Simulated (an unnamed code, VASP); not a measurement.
Zn: VASP beside the unnamed code

INCAR

```
PREC = Accurate ; ENCUT = 400
EDIFF = 1E-6 ; ISMEAR = 0
SIGMA = 0.1 ; LREAL = F
LASPH = T ; NELM = 120
ALGO = Normal ; ISIF = 2
LWAVE = F ; LCHARG = T
GGA = PE ; LELF = T
LVHAR = T ; NBANDS = 12
GGA_COMPAT = F
```

Contents of KPOINTS:

```
regular mesh
0
Gamma
  10 10 10
```

The input POSCAR:

```
Zn
1.0
    3.7728900000      0.0000000000      0.0000000000
    0.0000000000      3.7728900000      0.0000000000
    0.0000000000      0.0000000000      3.7728900000
Zn
1
Direct
    0.0000000000      0.0000000000      0.0000000000
```

Input for the unnamed code:

```yaml
crystal:
  lattice:
    - [3.77289, 0.0, 0.0]
    - [0.0, 3.77289, 0.0]
    - [0.0, 0.0, 3.77289]
  atoms:
    - { symbol: Zn, position: [0.0, 0.0, 0.0] }
basis:
  ecutwfc: 420
  fft_grid_basis: typed
kpoints:
  mp_grid: { grid: [10, 10, 10] }
hamiltonian:
  xc: pbe
  pseudopotentials: { kind: paw }
scf:
  occupations: { method: gaussian, width: 0.1 }
output:
  forces: true
  stress: true
  eigenvalues: true
  bader: true
  write_density: true
  volumetric_format: npy
```

Alike in both runs: task single point; functional PBE; k mesh 10 × 10 × 10; occupations gaussian, width 0.1 eV; no spin polarisation.

|  | VASP | unnamed code |
| --- | --- | --- |
| version | VASP 6.6.1 | unnamed code |
| potentials or method | VASP PAW PBE potentials, release 64 (Zn), cutoff 400 eV | scalar-relativistic, plane waves, PAW |
| valence electrons in the cell | 12 | 12 |

|  | VASP | unnamed code | unnamed code less VASP |
| --- | --- | --- | --- |
| gap on the k mesh at the Fermi level (eV) | 0.09 | 0.09 | -0.002 |

The functional is the same, so the differences come from potentials, cutoffs and numerics.

Cost of the runs:

|  | VASP | unnamed code |
| --- | --- | --- |
| wall time | not given | 3.3 s |
| run on | 1 core | 2 threads |
| processor | Intel Xeon 6975P-C (Granite Rapids) | Arm Neoverse N1 |
| launch command | `mpirun -np 1 vasp_std > vasp.out` | `dft run input.yaml --threads 2 --pin off --max-ram 4096MiB --backend cpu --events-out ev --progress --plain --runs-dir out` |

Each run was timed once on a host shared with other jobs, which can slow it. A time includes anything else that the run computed. The unnamed code was a development build.
